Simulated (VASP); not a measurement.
A run of VASP 6.6.1:

INCAR

```
SYSTEM = Si
PREC = Accurate
ENCUT = 500
EDIFF = 1E-6
ISMEAR = -1
SIGMA = 0.01
LREAL = .FALSE.
LASPH = .TRUE.
NELM = 120
ALGO = Normal
ISIF = 2
LWAVE = .FALSE.
LCHARG = .TRUE.
GGA = PE
LELF = .TRUE.
LVHAR = .TRUE.
NBANDS = 11
GGA_COMPAT = .FALSE.
```

File KPOINTS:

```
Automatic mesh
0
G
  9 9 9
  0 0 0
```

The input POSCAR:

```
Si
1.0
    0.0000000000      2.7348634851      2.7348634851
    2.7348634851      0.0000000000      2.7348634851
    2.7348634851      2.7348634851      0.0000000000
Si
2
Direct
    0.7500000000      0.7500000000      0.7500000000
    0.5000000000      0.5000000000      0.5000000000
```

Potentials or basis: VASP PAW PBE potentials, release 64 (Si).

Command:

```console
$ cat potpaw_PBE.64/Si/POTCAR > POTCAR
$ mpirun -np 1 vasp_std > vasp.out
```

Hardware: 1 thread of Intel Xeon 8481C (shared host).

How long does it take, and how much memory?

It took 9.1 s on 1 thread of Intel Xeon 8481C, with other jobs on the host, peak memory 0.15 GiB. Counts: scf iterations 11, k points 35.
